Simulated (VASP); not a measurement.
# AcC (P6_3mc) in VASP: further runs

Runs on AcC. Level: PBEsol. Tasks: relaxation of shape and atoms at fixed volume.

All numbers are computed with VASP 6.6.1; they aren't measurements. Logs are shortened: lines on timing, memory, paths and dates and some standing lists are left out, and cuts for length are marked.

## 1. The cell of the first run

The typed cell holds 4 atoms: a = 4.392 Å, b = 4.392 Å, c = 5.955 Å, α = 90.00°, β = 90.00°, γ = 120.00°.

## 2. Relaxation of shape and atoms at fixed volume, PBEsol (24.87 Å³/atom)

Contents of INCAR:

```
PREC = Accurate
ENCUT = 600
EDIFF = 1E-7
ISMEAR = 0
SIGMA = 0.05
LREAL = F
LASPH = T
NELM = 200
ALGO = Normal
ISIF = 4
LWAVE = F
LCHARG = F
GGA = PS
IBRION = 2
NSW = 60
EDIFFG = -0.01
GGA_COMPAT = F
NELMIN = 4
LMAXMIX = 6
```

Contents of KPOINTS:

```
regular mesh
0
Gamma
  8 8 6
```

Contents of POSCAR:

```
AcC
1.0
    4.3916756957      0.0000000000      0.0000000000
   -2.1958378478      3.8033027176      0.0000000000
    0.0000000000      0.0000000000      5.9553860743
Ac C
2 2
Direct
    0.6666666667      0.3333333333      0.0625394424
    0.3333333333      0.6666666667      0.5625394424
    0.6666666667      0.3333333333      0.5626605576
    0.3333333333      0.6666666667      0.0626605576
```

Potentials or basis: VASP PAW PBE potentials, release 64 (Ac, C).

On the command line:

```sh
cat potpaw_PBE.64/Ac/POTCAR potpaw_PBE.64/C/POTCAR > POTCAR
mpirun -np 1 vasp_std > vasp.out
```

OUTCAR:

```text
PREC = Accurate
   ENCUT = 600
   EDIFF = 1E-7
   ISMEAR = 0
   LREAL = F
   LASPH = T
   NELM = 200
   ISIF = 4
   GGA = PS
   IBRION = 2
   NSW = 60
   EDIFFG = -0.01
   NELMIN = 4

 ion  position               nearest neighbor table
   1  0.667  0.333  0.063-   4 2.54   4 2.54   4 2.54
   2  0.333  0.667  0.563-   3 2.54   3 2.54   3 2.54
   3  0.667  0.333  0.563-   2 2.54   2 2.54   2 2.54
   4  0.333  0.667  0.063-   1 2.54   1 2.54   1 2.54

  LATTYP: Found a hexagonal cell.
 ALAT       =     4.3916756957
 C/A-ratio  =     1.3560623523

  Lattice vectors:

 A1 = (   4.3916756957,   0.0000000000,   0.0000000000)
 A2 = (  -2.1958378478,   3.8033027176,   0.0000000000)
 A3 = (   0.0000000000,   0.0000000000,   5.9553860743)

Analysis of symmetry for initial positions (statically):
=====================================================================
 Subroutine PRICEL returns:
 Original cell was already a primitive cell.

 Routine SETGRP: Setting up the symmetry group for a
 hexagonal supercell.

 Subroutine GETGRP returns: Found 12 space group operations
 (whereof  6 operations were pure point group operations)
 out of a pool of 24 trial point group operations.

The static configuration has the point symmetry C_3v.
 The point group associated with its full space group is C_6v.

Analysis of symmetry for dynamics (positions and initial velocities):
=====================================================================
 Subroutine PRICEL returns:
 Original cell was already a primitive cell.

 Routine SETGRP: Setting up the symmetry group for a
 hexagonal supercell.

 Subroutine GETGRP returns: Found 12 space group operations
 (whereof  6 operations were pure point group operations)
 out of a pool of 24 trial point group operations.

The dynamic configuration has the point symmetry C_3v.
 The point group associated with its full space group is C_6v.

 Subroutine INISYM returns: Found 12 space group operations
 (whereof  6 operations are pure point group operations),
 and found     1 'primitive' translations

----------------------------------------------------------------------------------------

                                     Primitive cell

  volume of cell :      99.4721

  direct lattice vectors                    reciprocal lattice vectors
     4.391675696  0.000000000  0.000000000     0.227703517  0.131464687  0.000000000
    -2.195837848  3.803302718  0.000000000     0.000000000  0.262929373  0.000000000
     0.000000000  0.000000000  5.955386074     0.000000000  0.000000000  0.167915226

  length of vectors
     4.391675696  4.391675696  5.955386074     0.262929373  0.262929373  0.167915226

  position of ions in fractional coordinates (direct lattice)
     0.666666667  0.333333333  0.062539442
     0.333333333  0.666666667  0.562539442
     0.666666667  0.333333333  0.562660558
     0.333333333  0.666666667  0.062660558

  ion indices of the primitive-cell ions
   primitive index   ion index
                 1           1
                 2           2
                 3           3
                 4           4

----------------------------------------------------------------------------------------

 KPOINTS: regular mesh

Automatic generation of k-mesh.
 Grid dimensions read from file:
 generate k-points for:    8    8    6

 Generating k-lattice:

  Cartesian coordinates                     Fractional coordinates (reciprocal lattice)
     0.028462940  0.016433086  0.000000000     0.125000000  0.000000000  0.000000000
     0.000000000  0.032866172  0.000000000     0.000000000  0.125000000  0.000000000
     0.000000000  0.000000000  0.027985871     0.000000000  0.000000000  0.166666667

  Length of vectors
     0.032866172  0.032866172  0.027985871

  Shift w.r.t. Gamma in fractional coordinates (k-lattice)
     0.000000000  0.000000000  0.000000000

 Subroutine IBZKPT returns following result:
 ===========================================

 Found     40 irreducible k-points:

 Following reciprocal coordinates:
            Coordinates               Weight
  0.000000  0.000000  0.000000      1.000000
  0.125000 -0.000000  0.000000      6.000000
  0.250000 -0.000000  0.000000      6.000000
  0.375000  0.000000  0.000000      6.000000
  0.500000 -0.000000  0.000000      3.000000
  0.125000  0.125000  0.000000      6.000000
[... 16 lines left out ...]
  0.250000 -0.000000  0.333333     12.000000
  0.375000  0.000000  0.333333     12.000000
 [... further k-points ...]
   k-points           NKPTS =     40   k-points in BZ     NKDIM =     40   number of bands    NBANDS=     19
   number of dos      NEDOS =    301   number of ions     NIONS =      4
   total plane-waves  NPLWV =  62208
   dimension x,y,z NGX =    36 NGY =   36 NGZ =   48
   dimension x,y,z NGXF=    72 NGYF=   72 NGZF=   96
   ions per type =               2   2
   NGX,Y,Z   is equivalent  to a cutoff of  13.63, 13.63, 13.40 a.u.
   NGXF,Y,Z  is equivalent  to a cutoff of  27.26, 27.26, 26.80 a.u.
 SYSTEM =  unknown system
   PREC   = accura    normal or accurate (medium, high low for compatibility)
   ISTART =      0    job   : 0-new  1-cont  2-samecut
   ICHARG =      2    charge: 1-file 2-atom 10-const
   ISPIN  =      1    spin polarized calculation?
   LNONCOLLINEAR =      F non collinear calculations
   LSORBIT =      F    spin-orbit coupling
   LASPH  =      T    aspherical Exc in radial PAW
   ENCUT  =  600.0 eV  44.10 Ry    6.64 a.u.   8.77  8.77 11.89*2*pi/ulx,y,z
   NELM   =    200;   NELMIN=  4; NELMDL= -5     # of ELM steps
   EDIFF  = 0.1E-06   stopping-criterion for ELM
   LREAL  =      F    real-space projection
   EDIFFG = -.1E-01   stopping-criterion for IOM
   NSW    =     60    number of steps for IOM
   IBRION =      2    ionic relax: 0-MD 1-quasi-New 2-CG
   NFREE  =      1    steps in history (QN), initial steepest desc. (CG)
   ISIF   =      4    stress and relaxation
   ISYM   =      2    0-nonsym 1-usesym 2-fastsym
   POTIM  = 0.5000    time-step for ionic-motion
   TEBEG  =    0.0;   TEEND  =   0.0 temperature during run
   PSTRESS=    0.0 pullay stress
   NELECT =      30.0000    total number of electrons
   NUPDOWN=      -1.0000    fix difference up-down
   EMIN   =  10.00;   EMAX   =-10.00  energy-range for DOS
[... 5 lines left out ...]
     AMIX     =   0.40;   BMIX     =  1.00
     AMIX_MAG =   1.60;   BMIX_MAG =  1.00
  volume/ion in A,a.u.               =      24.87       167.82
  Fermi-wavevector in a.u.,A,eV,Ry     =   1.097863  2.074661 16.399151  1.205304
  Thomas-Fermi vector in A             =   2.234231
   LORBIT       =      0    0 simple, 1 ext, 2 COOP (PROOUT), +10 PAW based schemes
   GGA     = PS    functional components
   LHFCALC =     F    Hartree Fock is set to
   AEXX    =    0.0000 exact exchange contribution
   IVDW    =     0    specifies the selected vdW correction
   LEPSILON=     F    determine dielectric tensor
   LRPA    =     F    only Hartree local field effects (RPA)
 conjugate gradient relaxation of ions
 non-spin polarized calculation
 Gauss-broadening in eV      SIGMA  =   0.05
  energy-cutoff  :      600.00
  volume of cell :       99.47
 maximum number of plane-waves:      3338
 NGX is ok and might be reduce to    36
   NGX = 17   NGY = 17   NGZ = 23

--------------------------------------- Ionic step        1  -------------------------------------------

 number of electron      30.0000000 magnetization

 Free energy of the ion-electron system (eV)
  ---------------------------------------------------
  ext. energy  EPLUGINS =         0.00000000
  ---------------------------------------------------
  free energy    TOTEN  =       -25.90141883 eV

  energy without entropy =      -25.89801522  energy(sigma->0) =      -25.89971702

------------------------ aborting loop because EDIFF is reached ----------------------------------------

  FORCE on cell =-STRESS in cart. coord.  units (eV):
  Direction    XX          YY          ZZ          XY          YZ          ZX
  --------------------------------------------------------------------------------------
  -------------------------------------------------------------------------------------
  Total       -0.0517839     -0.0517839      0.1099527     -0.0000000      0.0000000      0.0000000
  in kB       -0.8340735     -0.8340735      1.7709873     -0.0000000      0.0000000      0.0000000
  external PRESSURE =       0.0342801 kB  Pullay stress =       0.0000000 kB

 VOLUME and BASIS-vectors are now :
 -----------------------------------------------------------------------------
  energy-cutoff  :      600.00
  volume of cell :       99.47
      direct lattice vectors                 reciprocal lattice vectors
     4.391675696  0.000000000  0.000000000     0.227703517  0.131464687  0.000000000
    -2.195837848  3.803302718  0.000000000     0.000000000  0.262929373  0.000000000
     0.000000000  0.000000000  5.955386074     0.000000000  0.000000000  0.167915226

 POSITION                                       TOTAL-FORCE (eV/Angst)
 -----------------------------------------------------------------------------------
      2.19584      1.26777      0.37245        -0.000000     -0.000000      0.001791
     -0.00000      2.53554      3.35014         0.000000     -0.000000      0.001791
      2.19584      1.26777      3.35086         0.000000      0.000000     -0.001791
     -0.00000      2.53554      0.37317         0.000000     -0.000000     -0.001791
 -----------------------------------------------------------------------------------
    total drift:                                0.000000     -0.000000     -0.000010

  FREE ENERGIE OF THE ION-ELECTRON SYSTEM (eV)
  ---------------------------------------------------
  free  energy   TOTEN  =       -25.9014188250 eV

  energy  without entropy=      -25.8980152225  energy(sigma->0) =      -25.89971702

--------------------------------------- Ionic step        2  -------------------------------------------

 number of electron      30.0000000 magnetization

 Free energy of the ion-electron system (eV)
  ---------------------------------------------------
  ext. energy  EPLUGINS =         0.00000000
  ---------------------------------------------------
  free energy    TOTEN  =       -25.90156372 eV

  energy without entropy =      -25.89823134  energy(sigma->0) =      -25.89989753

 E-fermi :   5.2898     XC(G=0):  -9.8871

 val. band max:        5.2718179781   @ k =   0.0000   0.0000   0.1667
 cond. band min:       5.3022138218   @ k =   0.2500   0.1250   0.1667
 fundamental gap:      0.0303958437
 Fermi energy:         5.2898144041

 k-point     1 :       0.0000    0.0000    0.0000
  band No.  band energies     occupation
      1     -28.5903      2.00000
      2     -28.4563      2.00000
      3      -9.2533      2.00000
      4      -8.5341      2.00000
      5      -8.5341      2.00000
      6      -8.1702      2.00000
[... 11 lines left out ...]
     18       7.9283      0.00000
     19       7.9283      0.00000

 k-point     2 :       0.1250   -0.0000    0.0000
  band No.  band energies     occupation
      1     -28.5821      2.00000
      2     -28.4570      2.00000
      3      -9.1994      2.00000
      4      -8.7019      2.00000
      5      -8.5786      2.00000
      6      -8.3718      2.00000
[... 11 lines left out ...]
     18       7.6941      0.00000
     19       7.9669      0.00000

 k-point     3 :       0.2500   -0.0000    0.0000
  band No.  band energies     occupation
      1     -28.5606      2.00000
      2     -28.4606      2.00000
      3      -9.0603      2.00000
      4      -9.0499      2.00000
      5      -8.7757      2.00000
      6      -8.6779      2.00000
[... 434 lines left out ...]
      1     -28.5358      2.00000
      2     -28.4857      2.00000
      3      -9.3176      2.00000
      4      -9.0880      2.00000
      5      -8.5668      2.00000
      6      -8.4529      2.00000
[... 11 lines left out ...]
     18       8.2558      0.00000
     19       8.4516      0.00000

 k-point    24 :       0.3750    0.0000    0.3333
  band No.  band energies     occupation
      1     -28.5181      2.00000
      2     -28.4851      2.00000
      3      -9.5710      2.00000
      4      -9.4177      2.00000
      5      -8.6460      2.00000
      6      -8.3869      2.00000
[... 11 lines left out ...]
     18       7.9928      0.00000
     19       8.2224      0.00000

 [... further k-points ...]

------------------------ aborting loop because EDIFF is reached ----------------------------------------

  FORCE on cell =-STRESS in cart. coord.  units (eV):
  Direction    XX          YY          ZZ          XY          YZ          ZX
  --------------------------------------------------------------------------------------
  -------------------------------------------------------------------------------------
  Total        0.0008600      0.0008600      0.0583118      0.0000000      0.0000000     -0.0000000
  in kB        0.0138512      0.0138512      0.9392163      0.0000000      0.0000000     -0.0000000
  external PRESSURE =       0.3223062 kB  Pullay stress =       0.0000000 kB

 VOLUME and BASIS-vectors are now :
 -----------------------------------------------------------------------------
  energy-cutoff  :      600.00
  volume of cell :       99.47
      direct lattice vectors                 reciprocal lattice vectors
     4.388822008 -0.000000000  0.000000000     0.227851573  0.131550167  0.000000000
    -2.194411004  3.800831352  0.000000000     0.000000000  0.263100334  0.000000000
     0.000000000  0.000000000  5.963133180     0.000000000  0.000000000  0.167697076

 POSITION                                       TOTAL-FORCE (eV/Angst)
 -----------------------------------------------------------------------------------
      2.19441      1.26694      0.37302         0.000000     -0.000000      0.001369
     -0.00000      2.53389      3.35458        -0.000000      0.000000      0.001369
      2.19441      1.26694      3.35513         0.000000     -0.000000     -0.001369
     -0.00000      2.53389      0.37357        -0.000000     -0.000000     -0.001369
 -----------------------------------------------------------------------------------
    total drift:                                0.000000     -0.000000      0.000067

  FREE ENERGIE OF THE ION-ELECTRON SYSTEM (eV)
  ---------------------------------------------------
  free  energy   TOTEN  =       -25.9015637180 eV

  energy  without entropy=      -25.8982313436  energy(sigma->0) =      -25.89989753

 reached required accuracy - stopping structural energy minimisation
```

It took 3.9 min on 1 thread of Intel Xeon 8259CL, shared host; peak memory 0.31 GiB.

Results:

| Item | Value |
| --- | --- |
| Free energy | -25.9016 eV |
| Energy gained by relaxing | 0.0 meV/atom |
| Ionic steps | 2 |
| Pressure after relaxing | 0.0 GPa |
| Band gap on the k mesh | zero (bands 15 and 16 overlap by 1.89 eV) |

Step by step:
```csv
step,energy change (eV),largest force (eV/Å),pressure (GPa),volume (Å³)
1,0.0000,0.0018,0.00,99.47
2,-0.0001,0.0014,0.03,99.47
```

Final structure:
```
Ac C
1.0
     4.38882    0.00000    0.00000
    -2.19441    3.80083    0.00000
     0.00000    0.00000    5.96313
Ac C
2 2
Direct
  0.66667 0.33333 0.06255
  0.33333 0.66667 0.56255
  0.66667 0.33333 0.56265
  0.33333 0.66667 0.06265
```

Caveat: the PAW data sets were made with another functional, which shifts forces and pressure a little; spin-orbit coupling is left out, which moves the levels of the heavy elements.

## 3. Relaxation of shape and atoms at fixed volume, PBEsol (25.37 Å³/atom)

This run uses another cell than the first one, of 25.37 Å³/atom.

Contents of INCAR:

```
SYSTEM = AcC
ALGO = Normal
EDIFF = 1E-7
EDIFFG = -0.01
ENCUT = 600
GGA = PS
GGA_COMPAT = .False.
IBRION = 2
ISIF = 4
ISMEAR = 0
LASPH = .True.
LCHARG = .False.
LMAXMIX = 6
LREAL = .False.
LWAVE = .False.
NELM = 200
NELMIN = 4
NSW = 60
PREC = Accurate
SIGMA = 0.05
```

Contents of KPOINTS:

```
k-points
0
Gamma
  8 8 6
  0 0 0
```

Contents of POSCAR:

```
AcC
1.0
    4.4134136412      0.0000000000      0.0000000000
   -2.2067068206      3.8221283307      0.0000000000
    0.0000000000      0.0000000000      6.0148022137
Ac C
2 2
Direct
    0.6666666667      0.3333333333      0.0627104210
    0.3333333333      0.6666666667      0.5627104210
    0.6666666667      0.3333333333      0.5624895790
    0.3333333333      0.6666666667      0.0624895790
```

Potentials or basis: VASP PAW PBE potentials, release 64 (Ac, C).

On the command line:

```sh
cat potpaw_PBE.64/Ac/POTCAR potpaw_PBE.64/C/POTCAR > POTCAR
mpirun -np 1 vasp_std > vasp.out
```

Wall time 4.4 min (1 thread of Intel Xeon 8259CL, shared host); peak memory 0.32 GiB.

The run converged. Its results:

```yaml
Free_energy: -25.8942 eV
Energy_gained_by_relaxing: 0.0 meV/atom
Ionic_steps: 2
Pressure_after_relaxing: -1.3 GPa
Band_gap_on_the_k_mesh: zero (bands 15 and 16 overlap by 1.84 eV)
```

Forces in eV/Å, atoms in the order of the input:
```
Ac   0.000  0.000 -0.002
Ac   0.000  0.000 -0.002
C    0.000  0.000  0.002
C    0.000  0.000  0.002
```

Stress tensor (GPa, compression positive):
```
-1.35  0.00  0.00
 0.00 -1.35  0.00
 0.00  0.00 -1.26
```

Step by step:
```
step  energy change (eV)  largest force (eV/Å)  pressure (GPa)  volume (Å³)
   1              0.0000                0.0030           -1.34       101.46
   2             -0.0001                0.0024           -1.32       101.46
```

Final structure:
```
Ac C
1.0
     4.41085    0.00000    0.00000
    -2.20543    3.81991    0.00000
     0.00000    0.00000    6.02179
Ac C
2 2
Direct
  0.66667 0.33333 0.06269
  0.33333 0.66667 0.56269
  0.66667 0.33333 0.56251
  0.33333 0.66667 0.06251
```

Levels at points of the mesh, in eV from the Fermi level:
```tsv
k point	band 12	band 13	band 14	band 15	band 16	band 17	band 18	band 19
(0.00, 0.00, 0.00)	-1.76	-1.19	-1.19	-0.07	0.33	1.05	2.68	2.68
(0.50, 0.00, 0.00)	-0.98	-0.95	-0.37	0.12	0.50	1.67	1.87	2.28
(0.00, 0.00, 0.50)	-1.61	-1.61	-1.61	-1.39	-1.39	2.37	2.37	4.43
(0.50, 0.00, 0.50)	-2.27	-0.90	-0.90	0.19	0.19	2.50	2.50	3.59
```

Caveat: the PAW data sets were made with another functional, which shifts forces and pressure a little; spin-orbit coupling is left out, which moves the levels of the heavy elements.

The gap in the log of VASP goes by the Fermi energy; the results here count the filled bands.